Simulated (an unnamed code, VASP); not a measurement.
P4C: VASP beside the unnamed code

```
P C
1.0
     4.59456   -3.00605    0.00000
     4.59456    3.00605    0.00000
     0.00000    0.00000    2.93310
P C
4 1
Direct
  0.78125 0.21875 0.50000
  0.21875 0.78125 0.50000
  0.38074 0.38074 0.00000
  0.61926 0.61926 0.00000
  0.00000 0.00000 0.00000
```

Change from the starting cell: species swapped into the OsCl4 type (Cmmm, No. 65).

Alike in both runs: functional PBE; k mesh 4 × 4 × 6; occupations gaussian, width 0.1 eV; no spin polarisation.

The unnamed code relaxed the structure, and its values are those at the end. VASP's run is a single point on that final structure, the one shown.

|  | VASP | unnamed code |
| --- | --- | --- |
| version | VASP 6.6.1 | unnamed code |
| potentials or method | VASP PAW PBE potentials, release 64 (P, C) | scalar-relativistic, plane waves, PAW |
| plane-wave cutoff (eV) | 520 | 420 |
| valence electrons in the cell | 24 | 24 |

The unnamed code gave:

```
gap on the k mesh at the Fermi level (eV) : none
pressure (GPa)                            : 0.1
rms of the force components (eV/Å)        : 0.010
```

Estimate VASP's values.

gap on the k mesh at the Fermi level (eV): none; pressure (GPa): -0.2; rms of the force components (eV/Å): 0.022.

A gap of «none» marks a metal or a gap that the smearing closes. With one functional, cell and mesh, what is left measures potentials, basis and numerics.

Run times:

- unnamed code: 86 s of wall time on 1 thread of an Intel Xeon at 2.7 GHz, started by `dft run input.yaml --threads 1 --pin off --max-ram 2560MiB --backend cpu --events-out ev --progress --plain --runs-dir out`.

Each time is that of a single run on a host shared with other jobs, which can slow it. The unnamed code's time covers its whole relaxation, of 27 steps. The unnamed code was a development build. These times show the scale of the cost.
